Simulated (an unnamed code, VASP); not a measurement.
## Two plane-wave programs on Y2Si3O

File INCAR:

```
PREC = Accurate
ENCUT = 600
EDIFF = 1E-7
ISMEAR = 0
SIGMA = 0.1
LREAL = False
LASPH = True
NELM = 80
ALGO = Normal
ISIF = 3
LWAVE = False
LCHARG = False
GGA = PE
IBRION = 2
NSW = 90
EDIFFG = -0.04
```

File KPOINTS:

```
Automatic mesh
0
Gamma
  6 6 2
```

The input POSCAR:

```
Y2Si3O
1.0
    4.1116889300      0.0000000000      0.0000000000
   -2.0558444600      3.5608270600      0.0000000000
    0.0000000000      0.0000000000      8.9571032800
Y Si O
2 3 1
Direct
    0.3333333300      0.6666666700      0.2516720000
    0.3333333300      0.6666666700      0.7483280000
    0.6666666700      0.3333333300      0.5000000000
    0.0000000000      0.0000000000      0.0000000000
    0.0000000000      0.0000000000      0.5000000000
    0.6666666700      0.3333333300      0.0000000000
```

Input for the unnamed code:

```yaml
crystal:
  lattice:
    - [4.11168893, 0.0, 0.0]
    - [-2.05584446, 3.56082706, 0.0]
    - [0.0, 0.0, 8.95710328]
  atoms:
    - { symbol: "Y", position: [0.33333333, 0.66666667, 0.251672] }
    - { symbol: "Y", position: [0.33333333, 0.66666667, 0.748328] }
    - { symbol: Si, position: [0.66666667, 0.33333333, 0.5] }
    - { symbol: Si, position: [0.0, 0.0, 0.0] }
    - { symbol: Si, position: [0.0, 0.0, 0.5] }
    - { symbol: O, position: [0.66666667, 0.33333333, 0.0] }
basis:
  ecutwfc: 420
kpoints:
  mp_grid: { grid: [6, 6, 2] }
hamiltonian:
  xc: pbe
scf:
  occupations: { method: gaussian, width: 0.1 }
  lower_state_search: "off"
output:
  forces: true
  stress: true
  eigenvalues: true
relax:
  adjacent_minimum: "off"
  f_tol: 0.04
  max_steps: 70
  cell: { stress_tol: 0.4 }
```

Change from the starting cell: species swapped into the Sr2Al3Ge type (P-6m2, No. 187).

Alike in both runs: task relaxation of cell and atoms; functional PBE; k mesh 6 × 6 × 2; occupations gaussian, width 0.1 eV; no spin polarisation.

|  | VASP | unnamed code |
| --- | --- | --- |
| version | VASP 6.6.1 | unnamed code |
| potentials or method | VASP PAW PBE potentials, release 64 (Y_sv, Si, O), cutoff 600 eV | scalar-relativistic, plane waves, PAW |
| valence electrons in the cell | 40 | 40 |

The unnamed code gave:

| Property | Result |
| --- | --- |
| gap on the k mesh at the Fermi level, each at its own relaxed structure (eV) | none |
| relaxed volume (Å³/atom) | 17.81 |
| relaxed cell length with the largest relative difference (Å) | 7.793 |

Which values does VASP return?

gap on the k mesh at the Fermi level, each at its own relaxed structure (eV): none; relaxed volume (Å³/atom): 17.80; relaxed cell length with the largest relative difference (Å): 7.760.

A gap of «none» marks a metal or a gap that the smearing closes.

Noted on VASP's run: the volume moved by over 15 %.

How long it took:

|  | unnamed code | VASP |
| --- | --- | --- |
| wall time | 21 s | not given |
| run on | 1 thread | 1 core |
| processor | Intel Xeon Platinum 8488C (Sapphire Rapids) | Intel Xeon 8259CL |
| launch command | `dft run input.yaml --threads 1 --pin off --max-ram 2560MiB --backend cpu --events-out ev --progress --plain --runs-dir out` | `mpirun -np 1 vasp_std > vasp.out` |

Each run was timed once on a host shared with other jobs, which can slow it. The unnamed code's time covers its whole relaxation, of 7 steps. The unnamed code was a development build. These times show the scale of the cost.
